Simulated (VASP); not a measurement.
# WS2 in VASP: notebook, part 2 of 2

VASP 6.6.1.

**3. Single point, PBEsol+D3(BJ) (atoms displaced along a vibrational mode, the cell strained)**

Input file INCAR:

```
SYSTEM = WS2
ALGO = Normal
EDIFF = 1E-6
ENCUT = 520
GGA = PS
ISIF = 2
ISMEAR = 0
IVDW = 12
LASPH = .True.
LCHARG = .False.
LREAL = .False.
LWAVE = .False.
NBANDS = 20
NELM = 60
PREC = Accurate
SIGMA = 0.05
```

Input file KPOINTS:

```
k-points
0
Gamma
  12 12 2
  0 0 0
```

Input file POSCAR:

```
WS2
1.0
    3.0456091893      0.0000000000      0.0000000000
   -1.5228045946      2.6375749279      0.0000000000
    0.0000000000      0.0000000000     16.5128702692
W S
1 2
Direct
    0.3333333333      0.6666666667      0.0000000000
    0.6605841397      0.3333333333      0.9071447969
    0.6727491936      0.3333333333      0.0928552031
```

Potentials or basis: VASP PAW PBE potentials, release 64 (W_sv, S).

On the command line:

```console
cat potpaw_PBE.64/W_sv/POTCAR potpaw_PBE.64/S/POTCAR > POTCAR
mpirun -np 1 vasp_std > vasp.out
```

OUTCAR:

```text
SYSTEM = WS2
   EDIFF = 1E-6
   ENCUT = 520
   GGA = PS
   ISIF = 2
   ISMEAR = 0
   IVDW = 12
   LASPH = .True.
   LREAL = .False.
   NELM = 60
   PREC = Accurate
 IVDW          = 12

 ion  position               nearest neighbor table
   1  0.333  0.667  0.000-   3 2.32   2 2.32   2 2.33   3 2.33   2 2.35   3 2.35
   2  0.661  0.333  0.907-   1 2.32   1 2.33   1 2.35
   3  0.673  0.333  0.093-   1 2.32   1 2.33   1 2.35

  LATTYP: Found a hexagonal cell.
 ALAT       =     3.0456091893
 C/A-ratio  =     5.4218611919

  Lattice vectors:

 A1 = (   3.0456091893,   0.0000000000,   0.0000000000)
 A2 = (  -1.5228045946,   2.6375749279,   0.0000000000)
 A3 = (   0.0000000000,   0.0000000000,  16.5128702692)

Analysis of symmetry for initial positions (statically):
=====================================================================
 Subroutine PRICEL returns:
 Original cell was already a primitive cell.

 Routine SETGRP: Setting up the symmetry group for a
 hexagonal supercell.

 Subroutine GETGRP returns: Found  2 space group operations
 (whereof  2 operations were pure point group operations)
 out of a pool of 24 trial point group operations.

The static configuration has the point symmetry C_2 .

Analysis of symmetry for dynamics (positions and initial velocities):
=====================================================================
 Subroutine PRICEL returns:
 Original cell was already a primitive cell.

 Routine SETGRP: Setting up the symmetry group for a
 hexagonal supercell.

 Subroutine GETGRP returns: Found  2 space group operations
 (whereof  2 operations were pure point group operations)
 out of a pool of 24 trial point group operations.

The dynamic configuration has the point symmetry C_2 .

 Subroutine INISYM returns: Found  2 space group operations
 (whereof  2 operations are pure point group operations),
 and found     1 'primitive' translations

----------------------------------------------------------------------------------------

                                     Primitive cell

  volume of cell :     132.6483

  direct lattice vectors                    reciprocal lattice vectors
     3.045609189  0.000000000  0.000000000     0.328341536  0.189568074  0.000000000
    -1.522804595  2.637574928  0.000000000     0.000000000  0.379136149  0.000000000
     0.000000000  0.000000000 16.512870269     0.000000000  0.000000000  0.060558824

  length of vectors
     3.045609189  3.045609189 16.512870269     0.379136149  0.379136149  0.060558824

  position of ions in fractional coordinates (direct lattice)
     0.333333333  0.666666667  0.000000000
     0.660584140  0.333333333  0.907144797
     0.672749194  0.333333333  0.092855203

  ion indices of the primitive-cell ions
   primitive index   ion index
                 1           1
                 2           2
                 3           3

----------------------------------------------------------------------------------------

 KPOINTS: k-points

Automatic generation of k-mesh.
 Grid dimensions read from file:
 generate k-points for:   12   12    2

 Generating k-lattice:

  Cartesian coordinates                     Fractional coordinates (reciprocal lattice)
     0.027361795  0.015797340  0.000000000     0.083333333  0.000000000  0.000000000
     0.000000000  0.031594679  0.000000000     0.000000000  0.083333333  0.000000000
     0.000000000  0.000000000  0.030279412     0.000000000  0.000000000  0.500000000

  Length of vectors
     0.031594679  0.031594679  0.030279412

  Shift w.r.t. Gamma in fractional coordinates (k-lattice)
     0.000000000  0.000000000  0.000000000

 Subroutine IBZKPT returns following result:
 ===========================================

 Found     86 irreducible k-points:

 Following reciprocal coordinates:
            Coordinates               Weight
  0.000000  0.000000  0.000000      1.000000
  0.083333 -0.000000  0.000000      4.000000
  0.000000  0.083333  0.000000      2.000000
  0.166667 -0.000000  0.000000      4.000000
  0.000000  0.166667  0.000000      2.000000
  0.250000  0.000000  0.000000      4.000000
[... 16 lines left out ...]
 -0.083333  0.416667  0.000000      4.000000
 -0.416667  0.333333  0.000000      4.000000
 [... further k-points ...]
   k-points           NKPTS =     86   k-points in BZ     NKDIM =     86   number of bands    NBANDS=     20
   number of dos      NEDOS =    301   number of ions     NIONS =      3
   total plane-waves  NPLWV =  72576
   dimension x,y,z NGX =    24 NGY =   24 NGZ =  126
   dimension x,y,z NGXF=    48 NGYF=   48 NGZF=  252
   ions per type =               1   2
   NGX,Y,Z   is equivalent  to a cutoff of  13.10, 13.10, 12.69 a.u.
   NGXF,Y,Z  is equivalent  to a cutoff of  26.20, 26.20, 25.37 a.u.
 SYSTEM =  WS2
   PREC   = accura    normal or accurate (medium, high low for compatibility)
   ISTART =      0    job   : 0-new  1-cont  2-samecut
   ICHARG =      2    charge: 1-file 2-atom 10-const
   ISPIN  =      1    spin polarized calculation?
   LNONCOLLINEAR =      F non collinear calculations
   LSORBIT =      F    spin-orbit coupling
   LASPH  =      T    aspherical Exc in radial PAW
   ENCUT  =  520.0 eV  38.22 Ry    6.18 a.u.   5.66  5.66 30.70*2*pi/ulx,y,z
   NELM   =     60;   NELMIN=  2; NELMDL= -5     # of ELM steps
   EDIFF  = 0.1E-05   stopping-criterion for ELM
   LREAL  =      F    real-space projection
   EDIFFG = 0.1E-04   stopping-criterion for IOM
   NSW    =      0    number of steps for IOM
   IBRION =     -1    ionic relax: 0-MD 1-quasi-New 2-CG
   NFREE  =      0    steps in history (QN), initial steepest desc. (CG)
   ISIF   =      2    stress and relaxation
   ISYM   =      2    0-nonsym 1-usesym 2-fastsym
   POTIM  = 0.5000    time-step for ionic-motion
   TEBEG  =    0.0;   TEEND  =   0.0 temperature during run
   PSTRESS=    0.0 pullay stress
   NELECT =      26.0000    total number of electrons
   NUPDOWN=      -1.0000    fix difference up-down
   EMIN   =  10.00;   EMAX   =-10.00  energy-range for DOS
   EFERMI =   0.00;   METHOD = LEGACY
   ISMEAR =     0;   SIGMA  =   0.05  broadening in eV -4-tet -1-fermi 0-gaus
   EFERMI_NEDOS =   21; number of points for ismear=-14 and -15
   IALGO  =     38    algorithm
   IMIX   =      4    mixing-type and parameters
     AMIX     =   0.40;   BMIX     =  1.00
     AMIX_MAG =   1.60;   BMIX_MAG =  1.00
  volume/ion in A,a.u.               =      44.22       298.38
  Fermi-wavevector in a.u.,A,eV,Ry     =   0.950967  1.797067 12.304268  0.904338
  Thomas-Fermi vector in A             =   2.079393
   LORBIT       =      0    0 simple, 1 ext, 2 COOP (PROOUT), +10 PAW based schemes
   GGA     = PS    functional components
   LHFCALC =     F    Hartree Fock is set to
   AEXX    =    0.0000 exact exchange contribution
   IVDW    =    12    specifies the selected vdW correction
   LEPSILON=     F    determine dielectric tensor
   LRPA    =     F    only Hartree local field effects (RPA)
 non-spin polarized calculation
 Gauss-broadening in eV      SIGMA  =   0.05
  energy-cutoff  :      520.00
  volume of cell :      132.65
 maximum number of plane-waves:      3602
   NGX = 11   NGY = 11   NGZ = 61

 number of electron      26.0000000 magnetization

 Free energy of the ion-electron system (eV)
  ---------------------------------------------------
  ext. energy  EPLUGINS =         0.00000000
  ---------------------------------------------------
  free energy    TOTEN  =       -25.01650126 eV

  energy without entropy =      -25.01650126  energy(sigma->0) =      -25.01650126

 E-fermi :  -0.3217     XC(G=0):  -4.8252

 val. band max:       -0.7376741399   @ k =   0.3333   0.3333   0.5000
 cond. band min:       1.3851419827   @ k =  -0.3333   0.1667   0.0000
 fundamental gap:      2.1228161226
 Fermi energy:        -0.3217158913

 k-point     1 :       0.0000    0.0000    0.0000
  band No.  band energies     occupation
      1     -74.3959      2.00000
      2     -38.8094      2.00000
      3     -38.4887      2.00000
      4     -38.4886      2.00000
      5     -16.1907      2.00000
      6     -14.2368      2.00000
[... 12 lines left out ...]
     19       4.7820      0.00000
[... 513 lines left out ...]
      4     -38.6186      2.00000
      5     -13.9782      2.00000
      6     -13.5183      2.00000
[... 12 lines left out ...]
     19       7.0290      0.00000
     20       7.1789      0.00000

 [... further k-points ...]

------------------------ aborting loop because EDIFF is reached ----------------------------------------

 Edisp (eV)   -0.80422

 E8    (eV) :    -0.5403

  FORCE on cell =-STRESS in cart. coord.  units (eV):
  Direction    XX          YY          ZZ          XY          YZ          ZX
  --------------------------------------------------------------------------------------
  -------------------------------------------------------------------------------------
  Total       4.65103     4.65085     4.93625     0.00000     0.00000    -0.73338
  in kB      56.17696    56.17478    59.62201     0.00000     0.00000    -8.85799
  external pressure =       57.32 kB  Pullay stress =        0.00 kB

 VOLUME and BASIS-vectors are now :
 -----------------------------------------------------------------------------
  energy-cutoff  :      520.00
  volume of cell :      132.65
      direct lattice vectors                 reciprocal lattice vectors
     3.045609189  0.000000000  0.000000000     0.328341536  0.189568074  0.000000000
    -1.522804595  2.637574928  0.000000000     0.000000000  0.379136149  0.000000000
     0.000000000  0.000000000 16.512870269     0.000000000  0.000000000  0.060558824

 POSITION                                       TOTAL-FORCE (eV/Angst)
 -----------------------------------------------------------------------------------
     -0.00000      1.75838      0.00000         0.000000      0.007748      0.000000
      1.50428      0.87919     14.97956         0.239216     -0.003874     -1.624984
      1.54133      0.87919      1.53331        -0.239216     -0.003874      1.624984
 -----------------------------------------------------------------------------------
    total drift:                                0.000000     -0.000004     -0.000000

  FREE ENERGIE OF THE ION-ELECTRON SYSTEM (eV)
  ---------------------------------------------------
  free  energy   TOTEN  =       -25.8207229238 eV

  energy  without entropy=      -25.8207229238  energy(sigma->0) =      -25.82072292
```

stdout:

```text
POSCAR found type information on POSCAR W S
 POSCAR found :  2 types and       3 ions
 scaLAPACK will be used
 -----------------------------------------------------------------------------
|                                                                             |
|                                                                             |
|     You enforced a specific xc type in the INCAR file but a different       |
|     I HOPE YOU KNOW WHAT YOU ARE DOING!                                     |
|                                                                             |
 -----------------------------------------------------------------------------

 LDA part: xc-table for (Slater+PW92), standard interpolation
 POSCAR, INCAR and KPOINTS ok, starting setup
 FFT: planning ... GRIDC
 FFT: planning ... GRID_SOFT
 FFT: planning ... GRID
 WAVECAR not read
 entering main loop
```

Wall time 2.8 min (1 thread of AMD EPYC 9R45 (Zen 5), shared host); peak memory 0.36 GiB.

Results:

```
Free energy                : -25.8207 eV
Largest force              : 1.643 eV/Å
Band gap on the k mesh     : 2.12 eV (least direct gap 2.25 eV)
Dispersion energy per atom : -0.268 eV
```

Forces on the atoms (eV/Å):
```
W    0.000  0.008  0.000
S    0.239 -0.004 -1.625
S   -0.239 -0.004  1.625
```

Caveat: the cell differs from its parent crystal (atoms displaced along a vibrational mode, the cell strained); there is no dipole correction, which matters where the two faces differ; the PAW data sets were made with another functional, which shifts forces and pressure a little; spin-orbit coupling is left out, which moves the levels of the heavy elements.

**4. Single point, PBEsol+D3(BJ) (atoms displaced along a vibrational mode, the cell strained)**

Input file INCAR:

```
PREC = Accurate ; ENCUT = 520
EDIFF = 1E-6 ; ISMEAR = 0
SIGMA = 0.05 ; LREAL = False
LASPH = True ; NELM = 100
ALGO = Normal ; ISIF = 2
LWAVE = False ; LCHARG = False
GGA = PS ; IVDW = 12
NBANDS = 20
```

Input file KPOINTS:

```
Automatic mesh
0
Gamma
  12 12 2
```

Input file POSCAR:

```
WS2
1.0
    3.0456091893      0.0000000000      0.0000000000
   -1.5228045946      2.6375749279      0.0000000000
    0.0000000000      0.0000000000     16.5128702692
W S
1 2
Direct
    0.3333333333      0.6666666667      0.0000000000
    0.6484190858      0.3333333333      0.9071447969
    0.6849142475      0.3333333333      0.0928552031
```

On the command line:

```console
cat potpaw_PBE.64/W_sv/POTCAR potpaw_PBE.64/S/POTCAR > POTCAR
mpirun -np 1 vasp_std > vasp.out
```

Wall time 2.6 min (1 thread of AMD EPYC 9R45 (Zen 5), shared host); peak memory 0.36 GiB.

It converged, with:

```yaml
Free_energy: -25.7853 eV
Largest_force: 1.818 eV/Å
Band_gap_on_the_k_mesh: 2.11 eV (least direct gap 2.24 eV)
Dispersion_energy_per_atom: -0.268 eV
```

Forces on the atoms (eV/Å):
```
W    0.000  0.070  0.000
S    0.717 -0.035 -1.671
S   -0.717 -0.035  1.671
```

Levels at points of the mesh, in eV from the valence-band top:
```csv
k point,band 11,band 12,band 13,band 14,band 15,band 16
"(0.00, 0.00, 0.00)",-1.59,-1.57,-0.26,3.25,3.26,3.64
"(0.50, 0.00, 0.00)",-2.32,-1.06,-0.99,3.47,3.79,4.29
"(0.00, 0.50, 0.00)",-2.31,-1.06,-1.00,3.46,3.78,4.31
"(0.00, 0.00, 0.50)",-1.59,-1.57,-0.26,3.25,3.26,3.64
"(0.50, 0.00, 0.50)",-2.32,-1.06,-0.99,3.47,3.79,4.29
"(0.00, 0.50, 0.50)",-2.31,-1.06,-1.00,3.46,3.78,4.31
```

Caveat: the cell differs from its parent crystal (atoms displaced along a vibrational mode, the cell strained); there is no dipole correction, which matters where the two faces differ; the PAW data sets were made with another functional, which shifts forces and pressure a little; spin-orbit coupling is left out, which moves the levels of the heavy elements.

**5. Single point, PBEsol+D3(BJ) (atoms displaced along a vibrational mode, the cell strained)**

Input file INCAR:

```
SYSTEM = WS2
  PREC = Accurate
  ENCUT = 520
  EDIFF = 1E-7
  ISMEAR = 0
  SIGMA = 0.05
  LREAL = .FALSE.
  LASPH = .TRUE.
  NELM = 80
  ALGO = Normal
  ISIF = 2
  LWAVE = .FALSE.
  LCHARG = .TRUE.
  GGA = PS
  IVDW = 12
  LELF = .TRUE.
  LVHAR = .TRUE.
  NBANDS = 20
```

Input file KPOINTS:

```
Automatic mesh
0
G
  12 12 2
  0 0 0
```

Input file POSCAR:

```
WS2
1.0
    3.0715359137      0.0000000000      0.0000000000
   -1.5357679568      2.6600281299      0.0000000000
    0.0000000000      0.0000000000     16.6534413700
W S
1 2
Direct
    0.3333333333      0.6666666667      0.0000000000
    0.6423365588      0.3333333333      0.9071447969
    0.6909967745      0.3333333333      0.0928552031
```

On the command line:

```console
cat potpaw_PBE.64/W_sv/POTCAR potpaw_PBE.64/S/POTCAR > POTCAR
mpirun -np 1 vasp_std > vasp.out
```

Wall time 3.3 min (1 thread of AMD EPYC 9R45 (Zen 5), shared host); peak memory 0.37 GiB.

Results (log left out):

```
Free energy                : -25.8576 eV
Largest force              : 1.447 eV/Å
Band gap on the k mesh     : 2.05 eV (least direct gap 2.17 eV)
Dispersion energy per atom : -0.263 eV
```

Forces in eV/Å, atoms in the order of the input:
```
W    0.000  0.115  0.000
S    0.900 -0.058 -1.133
S   -0.900 -0.058  1.133
```

Levels at points of the mesh, in eV from the valence-band top:
```
           k point  band 9  band 10  band 11  band 12  band 13  band 14  band 15  band 16  band 17  band 18
(0.00, 0.00, 0.00)   -2.97    -2.29    -1.59    -1.56    -0.24     3.10     3.12     3.53     3.54     5.19
(0.50, 0.00, 0.00)   -4.78    -3.60    -2.33    -1.09    -0.98     3.33     3.67     4.22     5.19     5.51
(0.00, 0.50, 0.00)   -4.80    -3.57    -2.31    -1.08    -1.00     3.33     3.66     4.24     5.10     5.54
(0.00, 0.00, 0.50)   -2.97    -2.29    -1.59    -1.56    -0.24     3.10     3.12     3.53     3.54     5.27
(0.50, 0.00, 0.50)   -4.78    -3.60    -2.33    -1.09    -0.98     3.33     3.67     4.22     5.19     5.51
(0.00, 0.50, 0.50)   -4.80    -3.57    -2.31    -1.08    -1.00     3.33     3.66     4.24     5.10     5.54
```

Caveat: the cell differs from its parent crystal (atoms displaced along a vibrational mode, the cell strained); there is no dipole correction, which matters where the two faces differ; the PAW data sets were made with another functional, which shifts forces and pressure a little; spin-orbit coupling is left out, which moves the levels of the heavy elements.

**6. Overview**

| cell | gap on the mesh (eV) | largest force (eV/Å) |
| --- | --- | --- |
| a = 3.176, b = 3.176, c = 17.219 Å, angles 90.0, 90.0, 120.0°, 3 atoms, atomic positions A | 1.89 | 0.97 |
| a = 3.046, b = 3.046, c = 16.513 Å, angles 90.0, 90.0, 120.0°, 3 atoms, atomic positions B | 2.12 | 1.64 |
| a = 3.046, b = 3.046, c = 16.513 Å, angles 90.0, 90.0, 120.0°, 3 atoms, atomic positions A | 2.11 | 1.82 |
| a = 3.072, b = 3.072, c = 16.653 Å, angles 90.0, 90.0, 120.0°, 3 atoms, atomic positions C | 2.05 | 1.45 |

Alike in all rows: task single point; level PBEsol+D3(BJ); potentials or basis VASP PAW PBE potentials, release 64 (W_sv, S); no spin polarisation; k mesh 12 × 12 × 2; cutoff (eV) 520; smearing gaussian 0.05 eV.

Caveats: there is no dipole correction, which matters where the two faces differ; the PAW data sets were made with another functional, which shifts forces and pressure a little; spin-orbit coupling is left out, which moves the levels of the heavy elements.

Absolute energies hang on the potentials; compare differences alone.
